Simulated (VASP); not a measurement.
A run of VASP 6.6.1 is set up as follows.

Contents of INCAR:

```
SYSTEM = Ba7Ti8O24
PREC = Accurate
ENCUT = 520
EDIFF = 1E-6
ISMEAR = 0
SIGMA = 0.05
LREAL = Auto
LASPH = .TRUE.
NELM = 120
ALGO = Normal
ISIF = 2
LWAVE = .FALSE.
LCHARG = .FALSE.
GGA = PE
IVDW = 12
NBANDS = 180
GGA_COMPAT = .FALSE.
KPAR = 2
NCORE = 2
```

KPOINTS

```
Automatic mesh
0
G
  2 2 2
  0 0 0
```

The input POSCAR:

```
Ba7Ti8O24
1.0
    8.0708400000      0.0000000000      0.0000000000
    0.0000000000      8.0708400000      0.0000000000
    0.0000000000      0.0000000000      8.0708400000
Ba Ti O
7 8 24
Direct
    0.0020892497     -0.0003650178     -0.0053977033
    0.0684550803      0.0053830828      0.4969783814
   -0.0096099043      0.5063155756     -0.0003637787
    0.0013063076      0.5088605399      0.5008891268
    0.5041564447      0.0065689569     -0.0025507878
    0.5165661815      0.5004595556      0.0001620649
    0.5056375792      0.4996160251      0.4959397039
    0.2606821595      0.2661969510      0.2353716590
    0.2646367664      0.2698906186      0.7463368125
    0.2678092987      0.7552588083      0.2337410976
    0.2738469602      0.7559785599      0.7442686263
    0.7622803822      0.2477896972      0.2711047425
    0.7622372640      0.2524966422      0.7505977073
    0.7569650743      0.7727475703      0.2506805983
    0.7540847049      0.7721716699      0.7284426404
    0.2401313866      0.2533204722      0.0038873277
   -0.0042538323      0.2403589961      0.2565208826
    0.2487625823     -0.0132273716      0.2297281324
    0.2473464968      0.2733363566      0.5113281889
   -0.0051254888      0.2447475108      0.7483252053
    0.2510168706     -0.0143386562      0.7665411531
    0.2474959236      0.7355685406      0.0039479162
   -0.0099745504      0.7499555189      0.2547313539
    0.2407110041      0.4961254343      0.2461649593
    0.2518886510      0.7341484901      0.5124391018
   -0.0152763529      0.7480516278      0.7517409588
    0.2449011503      0.4983408171      0.7659124701
    0.7502698604      0.2431076567     -0.0090052584
    0.4868815390      0.2515767875      0.2458621407
    0.7466220369     -0.0018027863      0.2452536539
    0.7491754266      0.2458010566      0.4990925356
    0.4905747109      0.2551889271      0.7579830600
    0.7459465186     -0.0031216082      0.7502319461
    0.7457994459      0.7499794321      0.0115697994
    0.4947860446      0.7387192659      0.2458241026
    0.7487869912      0.4815353792      0.2526543705
    0.7454987337      0.7451006339      0.4998419000
    0.5008611247      0.7386132051      0.7600648755
    0.7476548909      0.4868282608      0.7455186821
```

Potentials or basis: VASP PAW PBE potentials, release 64 (Ba_sv, Ti_sv, O).

Run with:

```console
$ cat potpaw_PBE.64/Ba_sv/POTCAR potpaw_PBE.64/Ti_sv/POTCAR potpaw_PBE.64/O/POTCAR > POTCAR
$ mpirun -np 4 vasp_std > vasp.out
```

(1) Estimate the largest force.

(2) Predict the pressure.

Answers

(1) 1.817 eV/Å.

(2) 0.5 GPa.

Caveat: the k points lie up to 0.39 Å⁻¹ apart.

Cost: a run of the PBE+D3(BJ) single point behind this (39 atoms in its input) took 5.8 min of wall time on 4 MPI ranks of Intel Xeon Platinum 8488C (Sapphire Rapids). The host was shared, so the time is rough.
